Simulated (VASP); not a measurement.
# Ir3Rh2 in VASP: single point with PBEsol

Aim: the single point of Ir3Rh2 with PBEsol.

All numbers are computed with VASP 6.6.1; they aren't measurements. Logs are shortened: lines on timing, memory, paths and dates and some standing lists are left out, and cuts for length are marked.

### Step 1. The cell of the first run

The cell holds a slab with vacuum, 5 atoms: a = 2.709 Å, b = 2.709 Å, c = 23.836 Å, α = 90.00°, β = 90.00°, γ = 120.00°.

### Step 2. Single point, PBEsol

Input file INCAR:

```
SYSTEM = Ir3Rh2
PREC = Accurate ; ENCUT = 400
EDIFF = 1E-6 ; ISMEAR = -1
SIGMA = 0.05 ; LREAL = .False.
LASPH = .True. ; NELM = 120
ALGO = Normal ; ISIF = 2
LWAVE = .False. ; LCHARG = .False.
LDIPOL = .True. ; IDIPOL = 3
DIPOL = 0.5 0.5 0.500 ; GGA = PS
NBANDS = 36 ; GGA_COMPAT = .False.
NELMDL = -8
```

Input file KPOINTS:

```
Automatic mesh
0
Gamma
  11 11 1
  0 0 0
```

Input file POSCAR:

```
Ir3Rh2
1.0
    2.7088501708      0.0000000000      0.0000000000
   -1.3544250854      2.3459330630      0.0000000000
    0.0000000000      0.0000000000     23.8359824048
Ir Rh
3 2
Direct
    0.6666666667      0.3333333333      0.3146503413
    0.3333333333      0.6666666667      0.5000000000
    0.0000000000      0.0000000000      0.6853496587
    0.0000000000      0.0000000000      0.4073251707
    0.6666666666      0.3333333333      0.5926748293
```

Potentials or basis: VASP PAW PBE potentials, release 64 (Ir, Rh_pv).

The run is started by

```
> cat potpaw_PBE.64/Ir/POTCAR potpaw_PBE.64/Rh_pv/POTCAR > POTCAR
> mpirun -np 1 vasp_std > vasp.out
```

OUTCAR:

```text
SYSTEM = Ir3Rh2
   PREC = Accurate
   ENCUT = 400
   EDIFF = 1E-6
   ISMEAR = -1
   LREAL = .False.
   LASPH = .True.
   NELM = 120
   ISIF = 2
   GGA = PS
   NELMDL = -8

 ion  position               nearest neighbor table
   1  0.667  0.333  0.315-   4 2.71   4 2.71   4 2.71
   2  0.333  0.667  0.500-   4 2.71   5 2.71   5 2.71   4 2.71   5 2.71   4 2.71
   3  0.000  0.000  0.685-   5 2.71   5 2.71   5 2.71
   4  0.000  0.000  0.407-   2 2.71   2 2.71   2 2.71   1 2.71   1 2.71   1 2.71
   5  0.667  0.333  0.593-   2 2.71   2 2.71   2 2.71   3 2.71   3 2.71   3 2.71

  LATTYP: Found a hexagonal cell.
 ALAT       =     2.7088501708
 C/A-ratio  =     8.7992989283

  Lattice vectors:

 A1 = (   2.7088501708,   0.0000000000,   0.0000000000)
 A2 = (  -1.3544250854,   2.3459330630,   0.0000000000)
 A3 = (   0.0000000000,   0.0000000000,  23.8359824048)

Analysis of symmetry for initial positions (statically):
=====================================================================
 Subroutine PRICEL returns:
 Original cell was already a primitive cell.

 Routine SETGRP: Setting up the symmetry group for a
 hexagonal supercell.

 Subroutine GETGRP returns: Found 12 space group operations
 (whereof  6 operations were pure point group operations)
 out of a pool of 24 trial point group operations.

The static configuration has the point symmetry C_3v.
 The point group associated with its full space group is D_3d.

Analysis of symmetry for dynamics (positions and initial velocities):
=====================================================================
 Subroutine PRICEL returns:
 Original cell was already a primitive cell.

 Routine SETGRP: Setting up the symmetry group for a
 hexagonal supercell.

 Subroutine GETGRP returns: Found 12 space group operations
 (whereof  6 operations were pure point group operations)
 out of a pool of 24 trial point group operations.

The dynamic configuration has the point symmetry C_3v.
 The point group associated with its full space group is D_3d.

 Subroutine INISYM returns: Found 12 space group operations
 (whereof  6 operations are pure point group operations),
 and found     1 'primitive' translations

----------------------------------------------------------------------------------------

                                     Primitive cell

  volume of cell :     151.4725

  direct lattice vectors                    reciprocal lattice vectors
     2.708850171  0.000000000  0.000000000     0.369160322  0.213134811  0.000000000
    -1.354425085  2.345933063  0.000000000     0.000000000  0.426269622  0.000000000
     0.000000000  0.000000000 23.835982405     0.000000000  0.000000000  0.041953379

  length of vectors
     2.708850171  2.708850171 23.835982405     0.426269622  0.426269622  0.041953379

  position of ions in fractional coordinates (direct lattice)
     0.666666667  0.333333333  0.314650341
     0.333333333  0.666666667  0.500000000
     0.000000000  0.000000000  0.685349659
     0.000000000  0.000000000  0.407325171
     0.666666667  0.333333333  0.592674829

  ion indices of the primitive-cell ions
   primitive index   ion index
                 1           1
                 2           2
                 3           3
                 4           4
                 5           5

----------------------------------------------------------------------------------------

 KPOINTS: Automatic mesh

Automatic generation of k-mesh.
 Grid dimensions read from file:
 generate k-points for:   11   11    1

 Generating k-lattice:

  Cartesian coordinates                     Fractional coordinates (reciprocal lattice)
     0.033560029  0.019375892  0.000000000     0.090909091  0.000000000  0.000000000
     0.000000000  0.038751784  0.000000000     0.000000000  0.090909091  0.000000000
     0.000000000  0.000000000  0.041953379     0.000000000  0.000000000  1.000000000

  Length of vectors
     0.038751784  0.038751784  0.041953379

  Shift w.r.t. Gamma in fractional coordinates (k-lattice)
     0.000000000  0.000000000  0.000000000

 Subroutine IBZKPT returns following result:
 ===========================================

 Found     16 irreducible k-points:

 Following reciprocal coordinates:
            Coordinates               Weight
  0.000000  0.000000  0.000000      1.000000
  0.090909  0.000000  0.000000      6.000000
  0.181818  0.000000  0.000000      6.000000
  0.272727 -0.000000  0.000000      6.000000
  0.363636  0.000000  0.000000      6.000000
  0.454545 -0.000000  0.000000      6.000000
[... 8 lines left out ...]
  0.272727  0.272727  0.000000      6.000000
  0.363636  0.272727  0.000000      6.000000
   k-points           NKPTS =     16   k-points in BZ     NKDIM =     16   number of bands    NBANDS=     36
   number of dos      NEDOS =    301   number of ions     NIONS =      5
   total plane-waves  NPLWV =  51840
   dimension x,y,z NGX =    18 NGY =   18 NGZ =  160
   dimension x,y,z NGXF=    36 NGYF=   36 NGZF=  320
   ions per type =               3   2
   NGX,Y,Z   is equivalent  to a cutoff of  11.05, 11.05, 11.16 a.u.
   NGXF,Y,Z  is equivalent  to a cutoff of  22.09, 22.09, 22.32 a.u.
 SYSTEM =  Ir3Rh2
   PREC   = accura    normal or accurate (medium, high low for compatibility)
   ISTART =      0    job   : 0-new  1-cont  2-samecut
   ICHARG =      2    charge: 1-file 2-atom 10-const
   ISPIN  =      1    spin polarized calculation?
   LNONCOLLINEAR =      F non collinear calculations
   LSORBIT =      F    spin-orbit coupling
   LASPH  =      T    aspherical Exc in radial PAW
   ENCUT  =  400.0 eV  29.40 Ry    5.42 a.u.   4.42  4.42 38.87*2*pi/ulx,y,z
   NELM   =    120;   NELMIN=  2; NELMDL= -8     # of ELM steps
   EDIFF  = 0.1E-05   stopping-criterion for ELM
   LREAL  =      F    real-space projection
   EDIFFG = 0.1E-04   stopping-criterion for IOM
   NSW    =      0    number of steps for IOM
   IBRION =     -1    ionic relax: 0-MD 1-quasi-New 2-CG
   NFREE  =      0    steps in history (QN), initial steepest desc. (CG)
   ISIF   =      2    stress and relaxation
   ISYM   =      2    0-nonsym 1-usesym 2-fastsym
   POTIM  = 0.5000    time-step for ionic-motion
   TEBEG  =    0.0;   TEEND  =   0.0 temperature during run
   PSTRESS=    0.0 pullay stress
   NELECT =      57.0000    total number of electrons
   NUPDOWN=      -1.0000    fix difference up-down
   EMIN   =  10.00;   EMAX   =-10.00  energy-range for DOS
   EFERMI =   0.00;   METHOD = LEGACY
   ISMEAR =    -1;   SIGMA  =   0.05  broadening in eV -4-tet -1-fermi 0-gaus
   EFERMI_NEDOS =   21; number of points for ismear=-14 and -15
   IALGO  =     38    algorithm
   IMIX   =      4    mixing-type and parameters
     AMIX     =   0.40;   BMIX     =  1.00
     AMIX_MAG =   1.60;   BMIX_MAG =  1.00
  volume/ion in A,a.u.               =      30.29       204.44
  Fermi-wavevector in a.u.,A,eV,Ry     =   1.181921  2.233507 19.006495  1.396938
  Thomas-Fermi vector in A             =   2.318185
   LORBIT       =      0    0 simple, 1 ext, 2 COOP (PROOUT), +10 PAW based schemes
   GGA     = PS    functional components
   LHFCALC =     F    Hartree Fock is set to
   AEXX    =    0.0000 exact exchange contribution
   IVDW    =     0    specifies the selected vdW correction
   LEPSILON=     F    determine dielectric tensor
   LRPA    =     F    only Hartree local field effects (RPA)
 non-spin polarized calculation
  energy-cutoff  :      400.00
  volume of cell :      151.47
 maximum number of plane-waves:      2819
 NGX is ok and might be reduce to    18
   NGX =  9   NGY =  9   NGZ = 77

 number of electron      57.0000004 magnetization

 dipolmoment           0.000000      0.000000     -0.000000 electrons x Angstroem

 Free energy of the ion-electron system (eV)
  ---------------------------------------------------
  ext. energy  EPLUGINS =         0.00000000
  ---------------------------------------------------
  free energy    TOTEN  =       -43.74430258 eV

  energy without entropy =      -43.69047552  energy(sigma->0) =      -43.71738905

 E-fermi :   1.8857     XC(G=0):  -7.3685

 val. band max:        1.8558951739   @ k =   0.2727   0.0909   0.0000
 cond. band min:       1.9070381583   @ k =   0.0909   0.0909   0.0000
 fundamental gap:      0.0511429844
 Fermi energy:         1.8856788000

 k-point     1 :       0.0000    0.0000    0.0000
  band No.  band energies     occupation
      1     -44.9693      2.00000
      2     -44.9643      2.00000
      3     -44.5681      2.00000
      4     -44.5681      2.00000
      5     -44.5678      2.00000
      6     -44.5678      2.00000
[... 28 lines left out ...]
     35       2.3650      0.00014
     36       2.6212      0.00000

 k-point     2 :       0.0909    0.0000    0.0000
  band No.  band energies     occupation
      1     -44.9633      2.00000
      2     -44.9588      2.00000
      3     -44.6104      2.00000
      4     -44.6103      2.00000
      5     -44.5782      2.00000
      6     -44.5780      2.00000
[... 28 lines left out ...]
     35       2.6277      0.00000
     36       3.3598      0.00000

 k-point     3 :       0.1818    0.0000    0.0000
  band No.  band energies     occupation
      1     -44.9472      2.00000
      2     -44.9441      2.00000
      3     -44.7231      2.00000
      4     -44.7226      2.00000
      5     -44.6051      2.00000
      6     -44.6050      2.00000
[... 28 lines left out ...]
     35       3.0825      0.00000
     36       4.6809      0.00000

 k-point     4 :       0.2727   -0.0000    0.0000
  band No.  band energies     occupation
      1     -44.9265      2.00000
      2     -44.9248      2.00000
      3     -44.8687      2.00000
      4     -44.8679      2.00000
      5     -44.6403      2.00000
      6     -44.6400      2.00000
[... 28 lines left out ...]
     35       3.9665      0.00000
     36       5.9110      0.00000

 k-point     5 :       0.3636    0.0000    0.0000
  band No.  band energies     occupation
      1     -45.0010      2.00000
      2     -44.9995      2.00000
      3     -44.9080      2.00000
      4     -44.9062      2.00000
      5     -44.6724      2.00000
      6     -44.6720      2.00000
[... 343 lines left out ...]
 k-point    14 :       0.3636    0.1818    0.0000
  band No.  band energies     occupation
      1     -45.0320      2.00000
      2     -45.0306      2.00000
      3     -44.8917      2.00000
      4     -44.8903      2.00000
      5     -44.7855      2.00000
      6     -44.7854      2.00000
[... 28 lines left out ...]
     35       7.5756      0.00000
     36       8.2599      0.00000

 k-point    15 :       0.2727    0.2727    0.0000
  band No.  band energies     occupation
      1     -44.9934      2.00000
      2     -44.9921      2.00000
      3     -44.8906      2.00000
      4     -44.8899      2.00000
      5     -44.8327      2.00000
      6     -44.8323      2.00000
[... 28 lines left out ...]
     35       8.2580      0.00000
     36       9.3377      0.00000

 k-point    16 :       0.3636    0.2727    0.0000
  band No.  band energies     occupation
      1     -44.9801      2.00000
      2     -44.9792      2.00000
      3     -44.8867      2.00000
      4     -44.8862      2.00000
      5     -44.8794      2.00000
      6     -44.8789      2.00000
[... 28 lines left out ...]
     35       8.4533      0.00000
     36       8.9126      0.00000

------------------------ aborting loop because EDIFF is reached ----------------------------------------

 vacuum level on the upper side and lower side of the slab       (xc-potential included)        -0.224        -0.224

  FORCE on cell =-STRESS in cart. coord.  units (eV):
  Direction    XX          YY          ZZ          XY          YZ          ZX
  --------------------------------------------------------------------------------------
  -------------------------------------------------------------------------------------
  Total       -7.2884300     -7.2884300     -4.3324638      0.0000000      0.0000000      0.0000000
  in kB      -77.0922835    -77.0922835    -45.8259918      0.0000000      0.0000000      0.0000000
  external PRESSURE =     -66.6701863 kB  Pullay stress =       0.0000000 kB

 VOLUME and BASIS-vectors are now :
 -----------------------------------------------------------------------------
  energy-cutoff  :      400.00
  volume of cell :      151.47
      direct lattice vectors                 reciprocal lattice vectors
     2.708850171  0.000000000  0.000000000     0.369160322  0.213134811  0.000000000
    -1.354425085  2.345933063  0.000000000     0.000000000  0.426269622  0.000000000
     0.000000000  0.000000000 23.835982405     0.000000000  0.000000000  0.041953379

 POSITION                                       TOTAL-FORCE (eV/Angst)
 -----------------------------------------------------------------------------------
      1.35443      0.78198      7.50000         0.000000      0.000000      0.590759
     -0.00000      1.56396     11.91799        -0.000000      0.000000     -0.000000
      0.00000      0.00000     16.33598        -0.000000     -0.000000     -0.590759
      0.00000      0.00000      9.70900        -0.000000     -0.000000     -0.251638
      1.35443      0.78198     14.12699         0.000000      0.000000      0.251638
 -----------------------------------------------------------------------------------
    total drift:                                0.000000      0.000000      0.000000

  FREE ENERGIE OF THE ION-ELECTRON SYSTEM (eV)
  ---------------------------------------------------
  free  energy   TOTEN  =       -43.7443025750 eV

  energy  without entropy=      -43.6904755189  energy(sigma->0) =      -43.71738905

 vacuum level on the upper side and lower side of the slab         7.365         7.365
```

Run time: 3 min. Hardware: 1 thread of Intel Xeon 8481C, shared host; peak memory 0.24 GiB.

Results:

- Free energy: -43.7443 eV
- Largest force: 0.591 eV/Å
- Band gap on the k mesh: zero (an odd number of electrons rules out a gap without spin polarisation)

Forces in eV/Å, atoms in the order of the input:
```
Ir   0.000  0.000  0.591
Ir   0.000  0.000  0.000
Ir   0.000  0.000 -0.591
Rh   0.000  0.000 -0.252
Rh   0.000  0.000  0.252
```

Levels at points of the mesh, in eV from the Fermi level:
| k point | band 25 | band 26 | band 27 | band 28 | band 29 | band 30 | band 31 | band 32 |
| --- | --- | --- | --- | --- | --- | --- | --- | --- |
| (0.00, 0.00, 0.00) | -2.11 | -1.07 | -1.07 | -1.02 | -1.02 | -0.28 | -0.28 | -0.16 |

Caveat: the PAW data sets were made with another functional, which shifts forces and pressure a little; spin-orbit coupling is left out, which moves the levels of the heavy elements.

The gap in the log of VASP goes by the Fermi energy; the results here count the filled bands.